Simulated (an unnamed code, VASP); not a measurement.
# One calculation of C10N, two programs

INCAR

```
PREC = Accurate
ENCUT = 520
EDIFF = 1E-6
ISMEAR = 0
SIGMA = 0.05
LREAL = Auto
LASPH = True
NELM = 60
ALGO = Normal
ISIF = 2
LWAVE = False
LCHARG = False
LDIPOL = True
IDIPOL = 3
DIPOL = 0.5 0.5 0.300
GGA = PE
IVDW = 12
NBANDS = 62
```

The input KPOINTS:

```
regular mesh
0
Gamma
  5 8 1
```

Contents of POSCAR:

```
C10N
1.0
    5.0304222913      0.0000000000      0.0000000000
    0.0000000000      3.5570457144      0.0000000000
    0.0000000000      0.0000000000     23.3751415636
C N
20 2
Direct
    0.2500000000      0.0000000000      0.1711219583
    0.7500000000      0.0000000000      0.1711219583
    0.0000000000      0.2500000000      0.1711219583
    0.5000000000      0.2500000000      0.1711219583
    0.0000000000      0.5000000000      0.2249229405
    0.5000000000      0.5000000000      0.2249229405
    0.2500000000      0.7500000000      0.2249229405
    0.7500000000      0.7500000000      0.2249229405
    0.2500000000      0.0023818349      0.2785827709
    0.7500000000      0.0023818349      0.2785827709
    0.0000000000      0.2476181651      0.2785827709
    0.5000000000      0.2476181651      0.2785827709
    0.0000000000      0.5094747643      0.3338767234
    0.5000000000      0.5094747643      0.3338767234
    0.2500000000      0.7405252357      0.3338767234
    0.7500000000      0.7405252357      0.3338767234
    0.2500000000      0.0286707462      0.3796829011
    0.7500000000      0.0286707462      0.3796829011
    0.0000000000      0.2213292538      0.3796829011
    0.5000000000      0.2213292538      0.3796829011
    0.2500000000      0.7786707462      0.5037463209
    0.2500000000      0.7786707462      0.5508048595
```

Input for the unnamed code:

```yaml
crystal:
  lattice:
    - [5.0304222913, 0.0, 0.0]
    - [0.0, 3.5570457144, 0.0]
    - [0.0, 0.0, 23.3751415636]
  atoms:
    - { symbol: C, position: [0.25, 0.0, 0.1711219583] }
    - { symbol: C, position: [0.75, 0.0, 0.1711219583] }
    - { symbol: C, position: [0.0, 0.25, 0.1711219583] }
    - { symbol: C, position: [0.5, 0.25, 0.1711219583] }
    - { symbol: C, position: [0.0, 0.5, 0.2249229405] }
    - { symbol: C, position: [0.5, 0.5, 0.2249229405] }
    - { symbol: C, position: [0.25, 0.75, 0.2249229405] }
    - { symbol: C, position: [0.75, 0.75, 0.2249229405] }
    - { symbol: C, position: [0.25, 0.0023818349, 0.2785827709] }
    - { symbol: C, position: [0.75, 0.0023818349, 0.2785827709] }
    - { symbol: C, position: [0.0, 0.2476181651, 0.2785827709] }
    - { symbol: C, position: [0.5, 0.2476181651, 0.2785827709] }
    - { symbol: C, position: [0.0, 0.5094747643, 0.3338767234] }
    - { symbol: C, position: [0.5, 0.5094747643, 0.3338767234] }
    - { symbol: C, position: [0.25, 0.7405252357, 0.3338767234] }
    - { symbol: C, position: [0.75, 0.7405252357, 0.3338767234] }
    - { symbol: C, position: [0.25, 0.0286707462, 0.3796829011] }
    - { symbol: C, position: [0.75, 0.0286707462, 0.3796829011] }
    - { symbol: C, position: [0.0, 0.2213292538, 0.3796829011] }
    - { symbol: C, position: [0.5, 0.2213292538, 0.3796829011] }
    - { symbol: "N", position: [0.25, 0.7786707462, 0.5037463209] }
    - { symbol: "N", position: [0.25, 0.7786707462, 0.5508048595] }
basis:
  ecutwfc: 420
kpoints:
  mp_grid: { grid: [5, 8, 1] }
hamiltonian:
  xc: pbe
  pseudopotentials: { kind: paw, paw: { folder: soft_1 } }
  dispersion: d3bj
scf:
  occupations: { method: gaussian, width: 0.05 }
output:
  forces: true
  eigenvalues: true
efield:
  axis: 3
  dipole_correction: true
  ramp_width: 0.04
```

Alike in both runs: task single point; functional PBE; dispersion D3(BJ); k mesh 5 × 8 × 1; occupations gaussian, width 0.05 eV; no spin polarisation.

|  | VASP | unnamed code |
| --- | --- | --- |
| version | VASP 6.6.1 | unnamed code |
| potentials or method | VASP PAW PBE potentials, release 64 (C, N) | scalar-relativistic, plane waves, PAW |
| plane-wave cutoff (eV) | 520 | 420 |
| valence electrons in the cell | 90 | 90 |

```tsv
	VASP	unnamed code	unnamed code less VASP
gap on the k mesh at the Fermi level (eV)	none	none	-
rms of the force components (eV/Å)	1.190	1.137	-0.0527
```

Atom by atom the forces differ by 0.313 eV/Å (rms over components). A gap of «none» marks a metal or a gap that the smearing closes.

Noted on VASP's run: the standard files for N, O and F lose accuracy on very short bonds.

How long it took:

|  | unnamed code | VASP |
| --- | --- | --- |
| wall time | 28 s | not given |
| run on | 2 threads | 1 core |
| processor | Arm Neoverse V1 | Intel Xeon Platinum 8275CL (Skylake/Cascade Lake) |
| launch command | `dft run input.yaml --threads 2 --pin off --max-ram 6144MiB --backend cpu --events-out ev --progress --plain --runs-dir out` | `mpirun -np 1 vasp_std > vasp.out` |

Each run was timed once on a shared host, so it is rough. A time includes anything else that the run computed. The unnamed code was a development build.
